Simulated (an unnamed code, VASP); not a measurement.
## MnO in VASP and in the unnamed code

```
Mn O
1.0
     0.00000    2.26645    2.26645
     2.26645    0.00000    2.26645
     2.26645    2.26645    0.00000
Mn O
1 1
Direct
  0.00000 0.00000 0.00000
  0.50000 0.50000 0.50000
```

Alike in both runs: task single point; functional PBE; k mesh 12 × 12 × 12; occupations gaussian, width 0.05 eV; collinear spin; Hubbard terms Mn d U = 3.9 eV.

```csv
,VASP,unnamed code
version,VASP 6.6.1,unnamed code
potentials or method,"VASP PAW PBE potentials, release 64 (Mn_sv, O_h)","scalar-relativistic, plane waves, PAW"
plane-wave cutoff (eV),1340,420
valence electrons in the cell,21,21
```

VASP gave:

| Item | Value |
| --- | --- |
| gap on the k mesh at the Fermi level (eV) | 0.06 |
| least direct gap on the mesh (eV) | 2.29 |
| pressure (GPa) | -2.4 |
| net moment per atom (μB) | 2.50 |
| size of the moment on the site where the two differ most (μB) | 4.51 |

Question: Which values does the unnamed code return?

Answer: gap on the k mesh at the Fermi level (eV): 0.02; least direct gap on the mesh (eV): 1.40; pressure (GPa): 0.0; net moment per atom (μB): 2.50; size of the moment on the site where the two differ most (μB): 4.32.

Site moments also hang on the region over which each program counts them. The programs project onto different local orbitals, so the same U acts differently, and such runs can settle in different states. The unnamed code's warnings: filled band counts differ across k points, stability check not made.

Cost of the runs:

- unnamed code: 3.2 s of wall time on 4 threads of an AMD EPYC 7R43 (Zen 3), started by `dft run input.yaml --threads 4 --pin off --max-ram 10240MiB --backend cpu --events-out ev --progress --plain --runs-dir out`.

Each time is that of a single run on a shared host, so it is rough. A time includes anything else that the run computed. The unnamed code was a development build.
